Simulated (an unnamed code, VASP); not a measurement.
**Two plane-wave programs on Rh**

```
Rh
1.0
     0.00000    1.91701    1.91701
     1.91701    0.00000    1.91701
     1.91701    1.91701    0.00000
Rh
1
Direct
  0.00000 0.00000 0.00000
```

Alike in both runs: functional PBE; k mesh 8 × 8 × 8; occupations gaussian, width 0.1 eV; no spin polarisation.

The unnamed code relaxed the structure, and its values are those at the end. VASP's run is a single point on that final structure, the one shown.

```csv
,VASP,unnamed code
version,VASP 6.6.1,unnamed code
potentials or method,"VASP PAW PBE potentials, release 64 (Rh_pv)","scalar-relativistic, plane waves, PAW"
plane-wave cutoff (eV),500,420
valence electrons in the cell,15,17
```

VASP gave:

| Item | Value |
| --- | --- |
| gap on the k mesh at the Fermi level (eV) | none |
| pressure (GPa) | 0.1 |

Problem. Which values does the unnamed code return?

Solution. gap on the k mesh at the Fermi level (eV): none; pressure (GPa): 0.0.

A gap of «none» marks a metal or a gap that the smearing closes. VASP's potentials hold 15 valence electrons a cell and the unnamed code's 17, so a difference there can come from the potentials and not from the codes.

How long it took:

- unnamed code: 1.2 s of wall time on 2 threads of an AMD EPYC 7R13 (Zen 3), started by `dft run input.yaml --threads 2 --pin off --max-ram 32768MiB --backend cpu --events-out ev --progress --plain --runs-dir out`.

Each time is that of a single run on a shared host, so it is rough. The unnamed code's time covers its whole relaxation, of 5 steps. The unnamed code was a development build. These times show the scale of the cost.
